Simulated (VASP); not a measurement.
# Mo3N2 (Pm-3m) in VASP: a series of runs

The runs below take Mo3N2 through single point, relaxation of cell and atoms, with PBE.

All numbers are computed with VASP 6.6.1; they aren't measurements. Logs are shortened: lines on timing, memory, paths and dates and some standing lists are left out, and cuts for length are marked.

**1. The cell of the first run**

The structure is cubic, space group Pm-3m (No. 221). Conventional cell: a = 4.031 Å, b = 4.031 Å, c = 4.031 Å, α = 90.00°, β = 90.00°, γ = 90.00°. Mo (site symmetry 4/mmm) has 2 N at 2.02 Å within 2.7 Å. N (site symmetry m-3m) has 12 Mo at 2.85 Å and 8 N at 3.49 Å within 3.8 Å. N (site symmetry m-3m) has 6 Mo at 2.02 Å within 2.7 Å.

The cell was generated, and may not be a known phase.

**2. Single point, PBE**

Contents of INCAR:

```
  ALGO = Normal
  EDIFF = 1E-7
  ENCUT = 520
  GGA = PE
  ISIF = 2
  ISMEAR = 0
  LASPH = T
  LCHARG = F
  LREAL = F
  LWAVE = F
  NBANDS = 34
  NELM = 60
  PREC = Accurate
  SIGMA = 0.1
```

Contents of KPOINTS:

```
k-points
0
Gamma
  10 10 10
```

Contents of POSCAR:

```
Mo3N2
1.0
    4.0309543595      0.0000000000      0.0000000000
    0.0000000000      4.0309543595      0.0000000000
    0.0000000000      0.0000000000      4.0309543595
Mo N
3 2
Direct
    0.5000000000      0.0000000000      0.0000000000
    0.0000000000      0.5000000000      0.0000000000
    0.0000000000      0.0000000000      0.5000000000
    0.5000000000      0.5000000000      0.5000000000
    0.0000000000      0.0000000000      0.0000000000
```

Potentials or basis: VASP PAW PBE potentials, release 64 (Mo_sv, N).

The run is started by

```bash
> cat potpaw_PBE.64/Mo_sv/POTCAR potpaw_PBE.64/N/POTCAR > POTCAR
> mpirun -np 1 vasp_std > vasp.out
```

OUTCAR:

```text
EDIFF = 1E-7
   ENCUT = 520
   GGA = PE
   ISIF = 2
   ISMEAR = 0
   LASPH = T
   LREAL = F
   NELM = 60
   PREC = Accurate

 ion  position               nearest neighbor table
   1  0.500  0.000  0.000-   5 2.02   5 2.02   2 2.85   3 2.85   2 2.85   2 2.85   3 2.85   3 2.85
                             3 2.85   2 2.85
   2  0.000  0.500  0.000-   5 2.02   5 2.02   1 2.85   3 2.85   1 2.85   3 2.85   3 2.85   3 2.85
                             1 2.85   1 2.85
   3  0.000  0.000  0.500-   5 2.02   5 2.02   1 2.85   1 2.85   2 2.85   2 2.85   2 2.85   2 2.85
                             1 2.85   1 2.85
   4  0.500  0.500  0.500-
   5  0.000  0.000  0.000-   1 2.02   2 2.02   3 2.02   3 2.02   2 2.02   1 2.02

  LATTYP: Found a simple cubic cell.
 ALAT       =     4.0309543595

  Lattice vectors:

 A1 = (   4.0309543595,   0.0000000000,   0.0000000000)
 A2 = (   0.0000000000,   4.0309543595,   0.0000000000)
 A3 = (   0.0000000000,   0.0000000000,   4.0309543595)

Analysis of symmetry for initial positions (statically):
=====================================================================
 Subroutine PRICEL returns:
 Original cell was already a primitive cell.

 Routine SETGRP: Setting up the symmetry group for a
 simple cubic supercell.

 Subroutine GETGRP returns: Found 48 space group operations
 (whereof 48 operations were pure point group operations)
 out of a pool of 48 trial point group operations.

The static configuration has the point symmetry O_h .

Analysis of symmetry for dynamics (positions and initial velocities):
=====================================================================
 Subroutine PRICEL returns:
 Original cell was already a primitive cell.

 Routine SETGRP: Setting up the symmetry group for a
 simple cubic supercell.

 Subroutine GETGRP returns: Found 48 space group operations
 (whereof 48 operations were pure point group operations)
 out of a pool of 48 trial point group operations.

The dynamic configuration has the point symmetry O_h .

 Subroutine INISYM returns: Found 48 space group operations
 (whereof 48 operations are pure point group operations),
 and found     1 'primitive' translations

----------------------------------------------------------------------------------------

                                     Primitive cell

[... 95 lines left out ...]
   NELM   =     60;   NELMIN=  2; NELMDL= -5     # of ELM steps
   EDIFF  = 0.1E-06   stopping-criterion for ELM
   LREAL  =      F    real-space projection
   EDIFFG = 0.1E-05   stopping-criterion for IOM
   NSW    =      0    number of steps for IOM
   IBRION =     -1    ionic relax: 0-MD 1-quasi-New 2-CG
   NFREE  =      0    steps in history (QN), initial steepest desc. (CG)
   ISIF   =      2    stress and relaxation
   ISYM   =      2    0-nonsym 1-usesym 2-fastsym
   POTIM  = 0.5000    time-step for ionic-motion
   TEBEG  =    0.0;   TEEND  =   0.0 temperature during run
   PSTRESS=    0.0 pullay stress
   NELECT =      52.0000    total number of electrons
   NUPDOWN=      -1.0000    fix difference up-down
   EMIN   =  10.00;   EMAX   =-10.00  energy-range for DOS
   EFERMI =   0.00;   METHOD = LEGACY
   ISMEAR =     0;   SIGMA  =   0.10  broadening in eV -4-tet -1-fermi 0-gaus
   EFERMI_NEDOS =   21; number of points for ismear=-14 and -15
   IALGO  =     38    algorithm
   IMIX   =      4    mixing-type and parameters
     AMIX     =   0.40;   BMIX     =  1.00
     AMIX_MAG =   1.60;   BMIX_MAG =  1.00
  volume/ion in A,a.u.               =      13.10        88.40
  Fermi-wavevector in a.u.,A,eV,Ry     =   1.515891  2.864619 31.265188  2.297926
  Thomas-Fermi vector in A             =   2.625354
   LORBIT       =      0    0 simple, 1 ext, 2 COOP (PROOUT), +10 PAW based schemes
   GGA     = PE    functional components
   LHFCALC =     F    Hartree Fock is set to
   AEXX    =    0.0000 exact exchange contribution
   IVDW    =     0    specifies the selected vdW correction
   LEPSILON=     F    determine dielectric tensor
   LRPA    =     F    only Hartree local field effects (RPA)
 non-spin polarized calculation
 Gauss-broadening in eV      SIGMA  =   0.10
  energy-cutoff  :      520.00
  volume of cell :       65.50
 maximum number of plane-waves:      1791
 NGX is ok and might be reduce to    30

 number of electron      52.0000003 magnetization

 Free energy of the ion-electron system (eV)
  ---------------------------------------------------
  ext. energy  EPLUGINS =         0.00000000
  ---------------------------------------------------
  free energy    TOTEN  =       -45.31873890 eV

  energy without entropy =      -45.30904299  energy(sigma->0) =      -45.31389094

 E-fermi :  10.1906     XC(G=0): -12.6738

 val. band max:       10.1227184735   @ k =   0.4000   0.2000   0.1000
 cond. band min:      10.1974859706   @ k =   0.4000   0.4000   0.1000
 fundamental gap:      0.0747674971
 Fermi energy:        10.1906065194

 k-point     1 :       0.0000    0.0000    0.0000
  band No.  band energies     occupation
      1     -51.2362      2.00000
      2     -51.0141      2.00000
      3     -51.0141      2.00000
      4     -25.7941      2.00000
      5     -25.7941      2.00000
      6     -25.7941      2.00000
[... 877 lines left out ...]
     33      13.0809      0.00000
     34      13.4132      0.00000

 [... further k-points ...]

------------------------ aborting loop because EDIFF is reached ----------------------------------------

  FORCE on cell =-STRESS in cart. coord.  units (eV):
  Direction    XX          YY          ZZ          XY          YZ          ZX
  --------------------------------------------------------------------------------------
  -------------------------------------------------------------------------------------
  Total        0.1649277      0.1649277      0.1649277     -0.0000000      0.0000000      0.0000000
  in kB        4.0344136      4.0344136      4.0344136     -0.0000000      0.0000000      0.0000000
  external PRESSURE =       4.0344136 kB  Pullay stress =       0.0000000 kB

 VOLUME and BASIS-vectors are now :
 -----------------------------------------------------------------------------
  energy-cutoff  :      520.00
  volume of cell :       65.50
      direct lattice vectors                 reciprocal lattice vectors
     4.030954359  0.000000000  0.000000000     0.248080209  0.000000000  0.000000000
     0.000000000  4.030954359  0.000000000     0.000000000  0.248080209  0.000000000
     0.000000000  0.000000000  4.030954359     0.000000000  0.000000000  0.248080209

 POSITION                                       TOTAL-FORCE (eV/Angst)
 -----------------------------------------------------------------------------------
      2.01548      0.00000      0.00000         0.000000      0.000000      0.000000
      0.00000      2.01548      0.00000         0.000000      0.000000      0.000000
      0.00000      0.00000      2.01548         0.000000      0.000000      0.000000
      2.01548      2.01548      2.01548         0.000000      0.000000      0.000000
      0.00000      0.00000      0.00000         0.000000      0.000000      0.000000
 -----------------------------------------------------------------------------------
    total drift:                                0.000000     -0.000000      0.000000

  FREE ENERGIE OF THE ION-ELECTRON SYSTEM (eV)
  ---------------------------------------------------
  free  energy   TOTEN  =       -45.3187388999 eV

  energy  without entropy=      -45.3090429866  energy(sigma->0) =      -45.31389094
```

OSZICAR:

```text
N       E                     dE             d eps       ncg     rms          rms(c)
DAV:   1     0.570323919196E+03    0.57032E+03   -0.32419E+04  3824   0.159E+03
DAV:   2    -0.267396871244E+02   -0.59706E+03   -0.58215E+03  4344   0.484E+02
DAV:   3    -0.510454521737E+02   -0.24306E+02   -0.23602E+02  4824   0.923E+01
DAV:   4    -0.515310971138E+02   -0.48564E+00   -0.48200E+00  4342   0.123E+01
DAV:   5    -0.515403080839E+02   -0.92110E-02   -0.91928E-02  4778   0.145E+00    0.394E+01
DAV:   6    -0.470157475525E+02    0.45246E+01   -0.41006E+01  4564   0.335E+01    0.134E+01
DAV:   7    -0.458396877962E+02    0.11761E+01   -0.10939E+01  4984   0.124E+01    0.989E+00
DAV:   8    -0.453399951066E+02    0.49969E+00   -0.19573E+00  4836   0.553E+00    0.484E+00
DAV:   9    -0.453199155759E+02    0.20080E-01   -0.15032E-01  4414   0.225E+00    0.502E-01
DAV:  10    -0.453186309226E+02    0.12847E-02   -0.92001E-03  4470   0.613E-01    0.232E-01
DAV:  11    -0.453187244170E+02   -0.93494E-04   -0.91049E-04  4776   0.241E-01    0.487E-02
DAV:  12    -0.453187367431E+02   -0.12326E-04   -0.37929E-05  4708   0.311E-02    0.178E-02
DAV:  13    -0.453187392793E+02   -0.25362E-05   -0.80108E-06  4250   0.186E-02    0.250E-03
DAV:  14    -0.453187389744E+02    0.30490E-06   -0.71638E-07  4108   0.476E-03    0.963E-04
DAV:  15    -0.453187388999E+02    0.74531E-07   -0.57958E-08  2242   0.161E-03
   1 F= -.45318739E+02 E0= -.45313891E+02  d E =-.969591E-02
```

Run time: 99 s. Hardware: 1 thread of Intel Xeon Platinum 8259CL at 2.50GHz (Skylake/Cascade Lake), shared host; peak memory 0.23 GiB.

Results:

| Property | Result |
| --- | --- |
| Free energy | -45.3187 eV |
| Pressure | 0.4 GPa |
| Band gap on the k mesh | zero (bands 26 and 27 overlap by 1.80 eV) |

**3. Relaxation of cell and atoms, PBE**

Contents of INCAR:

```
SYSTEM = Mo3N2
PREC = Accurate
ENCUT = 600
EDIFF = 1E-6
ISMEAR = 0
SIGMA = 0.1
LREAL = .False.
LASPH = .True.
NELM = 100
ALGO = Normal
ISIF = 3
LWAVE = .False.
LCHARG = .False.
GGA = PE
IBRION = 2
NSW = 100
EDIFFG = -0.01
```

Contents of KPOINTS:

```
Automatic mesh
0
Gamma
  10 10 10
  0 0 0
```

Changes to POSCAR since step 2:

```diff
@@ -2,5 +2,5 @@
 1.0
-    4.0309543595      0.0000000000      0.0000000000
-    0.0000000000      4.0309543595      0.0000000000
-    0.0000000000      0.0000000000      4.0309543595
+    4.0331124085      0.0000000000      0.0000000000
+    0.0000000000      4.0331124085      0.0000000000
+    0.0000000000      0.0000000000      4.0331124085
 Mo N
```

Potentials or basis: VASP PAW PBE potentials, release 64 (Mo_sv, N).

The run is started by

```bash
> cat potpaw_PBE.64/Mo_sv/POTCAR potpaw_PBE.64/N/POTCAR > POTCAR
> mpirun -np 1 vasp_std > vasp.out
```

Wall time 2.7 min (1 thread of Intel Xeon Platinum 8259CL at 2.50GHz (Skylake/Cascade Lake), shared host); peak memory 0.26 GiB.

Results (log left out):

```
Free energy                           : -45.3225 eV
Relaxed volume                        : 13.11 Å³/atom
Relaxed cell                          : a = 4.032 Å, b = 4.032 Å, c = 4.032 Å, α = 90.00°, β = 90.00°, γ = 90.00°
Space group after relaxing (to 0.1 Å) : Pm-3m (No. 221)
Energy gained by relaxing             : 0.0 meV/atom
Ionic steps                           : 3
Pressure after relaxing               : 0.0 GPa
Band gap on the k mesh                : zero (bands 26 and 27 overlap by 1.80 eV)
```

Final structure:
```
CELL_PARAMETERS angstrom
4.03234 0.00000 0.00000
0.00000 4.03234 0.00000
0.00000 0.00000 4.03234
ATOMIC_POSITIONS crystal
Mo 0.50000 0.00000 0.00000
Mo 0.00000 0.50000 0.00000
Mo 0.00000 0.00000 0.50000
N 0.50000 0.50000 0.50000
N 0.00000 0.00000 0.00000
```

Levels at points of the mesh, in eV from the Fermi level:
```
           k point  band 22  band 23  band 24  band 25  band 26  band 27  band 28  band 29  band 30  band 31
(0.00, 0.00, 0.00)    -3.27    -2.23    -2.07    -2.07    -2.07     0.55     0.55     0.55     1.19     1.19
(0.50, 0.00, 0.00)    -1.55    -1.03    -0.54    -0.54    -0.42    -0.25     0.90     1.45     1.46     1.46
(0.50, 0.50, 0.00)    -1.48    -1.36    -1.36    -0.15     0.13     0.78     0.79     1.58     1.72     1.72
(0.50, 0.50, 0.50)    -1.46    -1.46    -1.46    -1.46    -1.46    -1.46     1.38     1.38     3.13     3.13
```

(Continued in part 2 of 3.)

The gap in the log of VASP goes by the Fermi energy; the results here count the filled bands.